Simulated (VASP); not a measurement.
Wanted: the native input for a VASP 6.6.1 run.

```yaml
Task: relaxation of cell and atoms
Functional: PBE
Potentials_or_basis: VASP PAW PBE potentials, release 64 (B, C)
Cutoff: 600 eV
k_mesh: 12 × 12 × 2
Occupations: gaussian, width 0.2 eV
Spin: no spin polarisation
Dipole_correction: no
Further_INCAR_settings: ALGO = Normal; EDIFF = 1e-07; IBRION = 2; EDIFFG = -0.025; NSW = 80; ISIF = 3
```

The structure of B2C3 lies in POSCAR:

```
B2C3
1.0
    2.6081220811      0.0319498324      0.0095728302
   -1.2763916741      2.2409622142     -0.0425484876
    0.0384725924     -0.1752412266     10.9183793182
B C
4 6
Direct
    0.6782939992      0.3533780002      0.4161208472
    0.6321402917      0.3348943297      0.9142962056
    0.3369895367      0.6501211185      0.0845222800
    0.3238156617      0.6865400912      0.5763347747
    0.5730730127      0.3138408410      0.2688699293
    0.6723993118      0.2825885984      0.7720453962
    0.3462487846      0.6924543931      0.2170394458
    0.3670941280      0.6406721890      0.7392436830
    0.0367224100     -0.0470033252      0.5056596115
    0.0332228633      0.0925137640      0.0058678267
```

These files were run (other wordings do the same):

INCAR

```
  PREC = Accurate
  ENCUT = 600
  EDIFF = 1E-7
  ISMEAR = 0
  SIGMA = 0.2
  LREAL = F
  LASPH = T
  NELM = 100
  ALGO = Normal
  ISIF = 3
  LWAVE = F
  LCHARG = F
  GGA = PE
  IBRION = 2
  NSW = 80
  EDIFFG = -0.025
```

KPOINTS

```
Automatic mesh
0
Gamma
  12 12 2
```

Potentials or basis: VASP PAW PBE potentials, release 64 (B, C).

Launch:

```console
$ cat potpaw_PBE.64/B/POTCAR potpaw_PBE.64/C/POTCAR > POTCAR
$ mpirun -np 1 vasp_std > vasp.out
```

Results of the run:

```
Relaxed volume                        : 6.14 Å³/atom
Relaxed cell                          : a = 2.603 Å, b = 2.603 Å, c = 10.459 Å, α = 90.00°, β = 90.00°, γ = 120.00°
Space group after relaxing (to 0.1 Å) : P-3m1 (No. 164)
Energy gained by relaxing             : 327.9 meV/atom
Ionic steps                           : 24
Pressure after relaxing               : 0.0 GPa
Largest force after relaxing          : 0.024 eV/Å
Band gap on the k mesh                : 0.13 eV (least direct gap 1.64 eV)
```

Wall time 84 min on 1 thread of Intel Xeon 8259CL, with other jobs on the host, peak memory 0.38 GiB.
